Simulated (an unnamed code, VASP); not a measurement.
**Two plane-wave programs on GeH3**

```
Ge H
1.0
    15.00000    0.00000    0.00000
     0.00000   15.50000    0.00000
     0.00000    0.00000   16.00000
Ge H
1 3
Direct
  0.49979 0.50036 0.47818
  0.59788 0.49935 0.50637
  0.45166 0.58208 0.50900
  0.45066 0.41821 0.50645
```

Alike in both runs: functional PBEsol; k mesh 1 × 1 × 1; occupations gaussian, width 0.005 eV; collinear spin.

The unnamed code relaxed the structure, and its values are those at the end. VASP's run is a single point on that final structure, the one shown.

```csv
,VASP,unnamed code
version,VASP 6.6.1,unnamed code
potentials or method,"VASP PAW PBE potentials, release 64 (Ge_d, H)","scalar-relativistic, plane waves, PAW"
plane-wave cutoff (eV),410,420
valence electrons in the cell,17,17
```

The unnamed code gave:

| Quantity | Value |
| --- | --- |
| gap on the k mesh at the Fermi level (eV) | 1.44 |
| rms of the force components (eV/Å) | 0.002 |
| net moment per atom (μB) | 0.25 |
| size of the moment on the site where the two differ most (μB) | 0.05 |

Task: Which values does VASP return?

Result: gap on the k mesh at the Fermi level (eV): 1.44; rms of the force components (eV/Å): 0.013; net moment per atom (μB): 0.25; size of the moment on the site where the two differ most (μB): 0.40.

VASP's potentials were made for PBE, not for PBEsol. Site moments also hang on the region over which each program counts them.
